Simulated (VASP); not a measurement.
# Sr4Bi (Im-3m) in VASP: relaxation of cell and atoms with PBE

Aim: the relaxation of cell and atoms of Sr4Bi with PBE.

Everything below comes from runs of VASP 6.6.1. Logs are shortened: lines on timing, memory, paths and dates and some standing lists are left out, and cuts for length are marked.

## 1. The cell of the first run

The structure is cubic, space group Im-3m (No. 229). The conventional cell has a = 6.901 Å, b = 6.901 Å, c = 6.901 Å, α = 90.00°, β = 90.00°, γ = 90.00°. Within 3.9 Å of Sr (site symmetry -3m) lie 2 Bi at 2.99 Å and 6 Sr at 3.45 Å. Bi (site symmetry m-3m) has 8 Sr at 2.99 Å within 3.9 Å.

The cell was generated, and may not be a known phase.

## 2. Relaxation of cell and atoms, PBE

Input file INCAR:

```
PREC = Accurate
ENCUT = 500
EDIFF = 1E-7
ISMEAR = 0
SIGMA = 0.2
LREAL = F
LASPH = T
NELM = 120
ALGO = Normal
ISIF = 3
LWAVE = F
LCHARG = F
GGA = PE
IBRION = 2
NSW = 36
EDIFFG = -0.08
GGA_COMPAT = F
NELMIN = 4
```

Input file KPOINTS:

```
Automatic mesh
0
Gamma
  3 3 3
```

Input file POSCAR:

```
Sr4Bi
1.0
   -3.4505643900      3.4505643900      3.4505643900
    3.4505643900     -3.4505643900      3.4505643900
    3.4505643900      3.4505643900     -3.4505643900
Sr Bi
4 1
Direct
    0.5000000000      0.5000000000      0.5000000000
    0.0000000000      0.0000000000      0.5000000000
    0.0000000000      0.5000000000      0.0000000000
    0.5000000000      0.0000000000      0.0000000000
    0.0000000000      0.0000000000      0.0000000000
```

Potentials or basis: VASP PAW PBE potentials, release 64 (Sr_sv, Bi_d).

Run with:

```console
$ cat potpaw_PBE.64/Sr_sv/POTCAR potpaw_PBE.64/Bi_d/POTCAR > POTCAR
$ mpirun -np 1 vasp_std > vasp.out
```

OUTCAR:

```text
PREC = Accurate
   ENCUT = 500
   EDIFF = 1E-7
   ISMEAR = 0
   LREAL = F
   LASPH = T
   NELM = 120
   ISIF = 3
   GGA = PE
   IBRION = 2
   NSW = 36
   EDIFFG = -0.08
   NELMIN = 4

 ion  position               nearest neighbor table
   1  0.500  0.500  0.500-   5 2.99   5 2.99   4 3.45   2 3.45   4 3.45   3 3.45   2 3.45   3 3.45
                             4 4.88   3 4.88   4 4.88   3 4.88   2 4.88   3 4.88   3 4.88   4 4.88
   2  0.000  0.000  0.500-   5 2.99   5 2.99   4 3.45   1 3.45   3 3.45   3 3.45   4 3.45   1 3.45
                             3 4.88   4 4.88   3 4.88   4 4.88   3 4.88   1 4.88   4 4.88   4 4.88
   3  0.000  0.500  0.000-   5 2.99   5 2.99   4 3.45   1 3.45   2 3.45   2 3.45   1 3.45   4 3.45
                             2 4.88   1 4.88   1 4.88   2 4.88   1 4.88   1 4.88   4 4.88   2 4.88
   4  0.500  0.000  0.000-   5 2.99   5 2.99   3 3.45   1 3.45   1 3.45   2 3.45   2 3.45   3 3.45
                             1 4.88   2 4.88   1 4.88   2 4.88   2 4.88   3 4.88   1 4.88   2 4.88
   5  0.000  0.000  0.000-   1 2.99   2 2.99   3 2.99   4 2.99   2 2.99   3 2.99   4 2.99   1 2.99

  LATTYP: Found a body centered cubic cell.
 ALAT       =     6.9011287800

  Lattice vectors:

 A1 = (  -3.4505643900,   3.4505643900,   3.4505643900)
 A2 = (   3.4505643900,  -3.4505643900,   3.4505643900)
 A3 = (   3.4505643900,   3.4505643900,  -3.4505643900)

Analysis of symmetry for initial positions (statically):
=====================================================================
 Subroutine PRICEL returns:
 Original cell was already a primitive cell.

 Routine SETGRP: Setting up the symmetry group for a
 body centered cubic supercell.

 Subroutine GETGRP returns: Found 48 space group operations
 (whereof 48 operations were pure point group operations)
 out of a pool of 48 trial point group operations.

The static configuration has the point symmetry O_h .

Analysis of symmetry for dynamics (positions and initial velocities):
=====================================================================
 Subroutine PRICEL returns:
 Original cell was already a primitive cell.

 Routine SETGRP: Setting up the symmetry group for a
 body centered cubic supercell.

 Subroutine GETGRP returns: Found 48 space group operations
 (whereof 48 operations were pure point group operations)
 out of a pool of 48 trial point group operations.

The dynamic configuration has the point symmetry O_h .

 Subroutine INISYM returns: Found 48 space group operations
 (whereof 48 operations are pure point group operations),
 and found     1 'primitive' translations

----------------------------------------------------------------------------------------

                                     Primitive cell

  volume of cell :     164.3351

[... 63 lines left out ...]
 SYSTEM =  unknown system
   PREC   = accura    normal or accurate (medium, high low for compatibility)
   ISTART =      0    job   : 0-new  1-cont  2-samecut
   ICHARG =      2    charge: 1-file 2-atom 10-const
   ISPIN  =      1    spin polarized calculation?
   LNONCOLLINEAR =      F non collinear calculations
   LSORBIT =      F    spin-orbit coupling
   LASPH  =      T    aspherical Exc in radial PAW
   ENCUT  =  500.0 eV  36.75 Ry    6.06 a.u.  10.90 10.90 10.90*2*pi/ulx,y,z
   NELM   =    120;   NELMIN=  4; NELMDL= -5     # of ELM steps
   EDIFF  = 0.1E-06   stopping-criterion for ELM
   LREAL  =      F    real-space projection
   EDIFFG = -.8E-01   stopping-criterion for IOM
   NSW    =     36    number of steps for IOM
   IBRION =      2    ionic relax: 0-MD 1-quasi-New 2-CG
   NFREE  =      1    steps in history (QN), initial steepest desc. (CG)
   ISIF   =      3    stress and relaxation
   ISYM   =      2    0-nonsym 1-usesym 2-fastsym
   POTIM  = 0.5000    time-step for ionic-motion
   TEBEG  =    0.0;   TEEND  =   0.0 temperature during run
   PSTRESS=    0.0 pullay stress
   NELECT =      55.0000    total number of electrons
   NUPDOWN=      -1.0000    fix difference up-down
   EMIN   =  10.00;   EMAX   =-10.00  energy-range for DOS
   EFERMI =   0.00;   METHOD = LEGACY
   ISMEAR =     0;   SIGMA  =   0.20  broadening in eV -4-tet -1-fermi 0-gaus
   EFERMI_NEDOS =   21; number of points for ismear=-14 and -15
   IALGO  =     38    algorithm
   IMIX   =      4    mixing-type and parameters
     AMIX     =   0.40;   BMIX     =  1.00
     AMIX_MAG =   1.60;   BMIX_MAG =  1.00
  volume/ion in A,a.u.               =      32.87       221.80
  Fermi-wavevector in a.u.,A,eV,Ry     =   1.136630  2.147918 17.577729  1.291927
  Thomas-Fermi vector in A             =   2.273335
   LORBIT       =      0    0 simple, 1 ext, 2 COOP (PROOUT), +10 PAW based schemes
   GGA     = PE    functional components
   LHFCALC =     F    Hartree Fock is set to
   AEXX    =    0.0000 exact exchange contribution
   IVDW    =     0    specifies the selected vdW correction
   LEPSILON=     F    determine dielectric tensor
   LRPA    =     F    only Hartree local field effects (RPA)
 conjugate gradient relaxation of ions
 non-spin polarized calculation
 Gauss-broadening in eV      SIGMA  =   0.20
  energy-cutoff  :      500.00
  volume of cell :      164.34
 maximum number of plane-waves:      4189
 NGX is ok and might be reduce to    48
   NGX = 21   NGY = 21   NGZ = 21

--------------------------------------- Ionic step        1  -------------------------------------------

 number of electron      55.0000006 magnetization

 Free energy of the ion-electron system (eV)
  ---------------------------------------------------
  ext. energy  EPLUGINS =         0.00000000
  ---------------------------------------------------
  free energy    TOTEN  =        -8.12436815 eV

  energy without entropy =       -8.04834132  energy(sigma->0) =       -8.08635474

 E-fermi :   4.4272     XC(G=0):  -9.1368

 val. band max:        4.2238483156   @ k =  -0.3333   0.3333   0.3333
 cond. band min:       4.4784590309   @ k =   0.3333   0.0000   0.0000
 fundamental gap:      0.2546107153
 Fermi energy:         4.4272059760

 k-point     1 :       0.0000    0.0000    0.0000
  band No.  band energies     occupation
      1     -31.7322      2.00000
      2     -31.5892      2.00000
      3     -31.5892      2.00000
      4     -31.5892      2.00000
      5     -18.2258      2.00000
      6     -18.2258      2.00000
[... 210 lines left out ...]
--------------------------------------- Ionic step        3  -------------------------------------------

 number of electron      55.0000004 magnetization

 Free energy of the ion-electron system (eV)
  ---------------------------------------------------
  ext. energy  EPLUGINS =         0.00000000
  ---------------------------------------------------
  free energy    TOTEN  =       -11.47952633 eV

  energy without entropy =      -11.40572210  energy(sigma->0) =      -11.44262421

 E-fermi :   2.2735     XC(G=0):  -7.5907

 val. band max:        1.9574934160   @ k =  -0.3333   0.3333   0.3333
 cond. band min:       2.3487556719   @ k =  -0.3333   0.3333   0.3333
 fundamental gap:      0.3912622559
 Fermi energy:         2.2735282083

 k-point     1 :       0.0000    0.0000    0.0000
  band No.  band energies     occupation
      1     -34.5431      2.00000
      2     -34.5195      2.00000
      3     -34.5195      2.00000
      4     -34.5195      2.00000
      5     -20.0090      2.00000
      6     -20.0090      2.00000
[... 165 lines left out ...]
  FREE ENERGIE OF THE ION-ELECTRON SYSTEM (eV)
  ---------------------------------------------------
  free  energy   TOTEN  =       -11.4795263334 eV

  energy  without entropy=      -11.4057220959  energy(sigma->0) =      -11.44262421

 reached required accuracy - stopping structural energy minimisation
```

CONTCAR:

```text
Sr4Bi
   1.00000000000000
    -3.9814696668043572    3.9814696668043572    3.9814696668043572
     3.9814696668043572   -3.9814696668043572    3.9814696668043572
     3.9814696668043572    3.9814696668043572   -3.9814696668043572
  Sr              Bi
     4     1
Direct
     0.5000000000000000    0.5000000000000000    0.5000000000000000
     0.0000000000000000    0.0000000000000000    0.5000000000000000
     0.0000000000000000    0.5000000000000000    0.0000000000000000
     0.5000000000000000    0.0000000000000000    0.0000000000000000
     0.0000000000000000    0.0000000000000000    0.0000000000000000

  0.00000000E+00  0.00000000E+00  0.00000000E+00
  0.00000000E+00  0.00000000E+00  0.00000000E+00
  0.00000000E+00  0.00000000E+00  0.00000000E+00
  0.00000000E+00  0.00000000E+00  0.00000000E+00
  0.00000000E+00  0.00000000E+00  0.00000000E+00
```

Run time: 2.1 min. Hardware: 1 thread of Intel Xeon 8481C, shared host; peak memory 0.33 GiB.

Results:

```
Free energy                           : -11.4795 eV
Relaxed volume                        : 50.49 Å³/atom
Relaxed cell                          : a = 6.896 Å, b = 6.896 Å, c = 6.896 Å, α = 109.47°, β = 109.47°, γ = 109.47°
Space group after relaxing (to 0.1 Å) : Im-3m (No. 229)
Energy gained by relaxing             : 671.0 meV/atom
Ionic steps                           : 3
Pressure after relaxing               : 0.2 GPa
Band gap on the k mesh                : zero (an odd number of electrons rules out a gap without spin polarisation)
```

Step by step:
```csv
step,energy change (eV),largest force (eV/Å),pressure (GPa),volume (Å³)
1,0.0000,0.0000,17.18,164.34
2,-3.3439,0.0000,-0.48,263.22
3,-3.3552,0.0000,0.17,252.46
```

Final structure:
```
Sr Bi
1.0
    -3.98147    3.98147    3.98147
     3.98147   -3.98147    3.98147
     3.98147    3.98147   -3.98147
Sr Bi
4 1
Direct
  0.50000 0.50000 0.50000
  0.00000 0.00000 0.50000
  0.00000 0.50000 0.00000
  0.50000 0.00000 0.00000
  0.00000 0.00000 0.00000
```

Caveat: the k points lie up to 0.37 Å⁻¹ apart in the final cell, too coarse for converged energies and pressures of a metal; the volume moved by over 15 % at a fixed basis, so the end points are rough; spin-orbit coupling is left out, which moves the levels of the heavy elements.

The gap in the log of VASP goes by the Fermi energy; the results here count the filled bands.